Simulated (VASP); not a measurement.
Input of a VASP 6.6.1 run:

File INCAR:

```
PREC = Accurate
ENCUT = 500
EDIFF = 1E-6
ISMEAR = 0
SIGMA = 0.02
LREAL = False
LASPH = True
NELM = 120
ALGO = Normal
ISIF = 2
LWAVE = False
LCHARG = False
NBANDS = 16
GGA_COMPAT = False
```

The input KPOINTS:

```
Automatic mesh
0
Gamma
  8 8 8
```

POSCAR

```
ZnS
1.0
    0.0000000000      2.6483185831      2.6483185831
    2.6483185831      0.0000000000      2.6483185831
    2.6483185831      2.6483185831      0.0000000000
Zn S
1 1
Direct
    0.0000000000      0.0000000000      0.0000000000
    0.2500000000      0.2500000000      0.2500000000
```

Potentials or basis: VASP PAW LDA potentials, release 64 (Zn, S).

Run with:

```bash
$ cat potpaw_LDA.64/Zn/POTCAR potpaw_LDA.64/S/POTCAR > POTCAR
$ mpirun -np 1 vasp_std > vasp.out
```

(1) Predict the band gap on the k mesh.

(2) What does it give for the pressure?

Results:

(1) 2.16 eV.

(2) 0.2 GPa.

Cost: the LDA single point behind this (2 atoms in its input) took 17 s of wall time on one MPI rank of Intel Xeon 8481C. The host was shared with other jobs.
